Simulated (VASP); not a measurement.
Write the native input for VASP 6.6.1 that does the following.

```
Task                   : single point
Functional             : PBE
Potentials or basis    : VASP PAW PBE potentials, release 64 (Nb_sv, C)
Cutoff                 : 600 eV
k mesh                 : 4 × 4 × 4, shifted
Occupations            : gaussian, width 0.1 eV
Spin                   : no spin polarisation
Dipole correction      : no
Further INCAR settings : ALGO = Normal; EDIFF = 1e-06; NBANDS = 16; ISYM = 0
```

The structure of NbC lies in POSCAR:

```
NbC
1.0
    0.0000000000      2.2258954753      2.2258954753
    2.2258954753      0.0000000000      2.2258954753
    2.2258954753      2.2258954753      0.0000000000
Nb C
1 1
Direct
    0.0000000000      0.0000000000      0.0000000000
    0.5000000000      0.5000000000      0.5000000000
```

The input as run:

INCAR

```
SYSTEM = NbC
  PREC = Accurate
  ENCUT = 600
  EDIFF = 1E-6
  ISMEAR = 0
  SIGMA = 0.1
  LREAL = .False.
  LASPH = .True.
  NELM = 120
  ALGO = Normal
  ISIF = 2
  LWAVE = .False.
  LCHARG = .False.
  GGA = PE
  NBANDS = 16
  ISYM = 0
  GGA_COMPAT = .False.
```

KPOINTS

```
Automatic mesh
0
Gamma
  4 4 4
  0.85 0.51 0.81
```

Potentials or basis: VASP PAW PBE potentials, release 64 (Nb_sv, C).

Launch:

```sh
$ cat potpaw_PBE.64/Nb_sv/POTCAR potpaw_PBE.64/C/POTCAR > POTCAR
$ mpirun -np 1 vasp_std > vasp.out
```

It gave:

```yaml
Pressure: 6.5 GPa
Band_gap_on_the_k_mesh: zero (an odd number of electrons rules out a gap without spin polarisation)
```

Caveat: the k points lie up to 0.61 Å⁻¹ apart, too coarse for converged energies and pressures of a metal; an odd number of electrons without spin polarisation forces a metal; a magnetic or distorted state may lie lower.

Wall time 21 min on 1 thread of Intel Xeon 8259CL (shared host), peak memory 0.72 GiB.
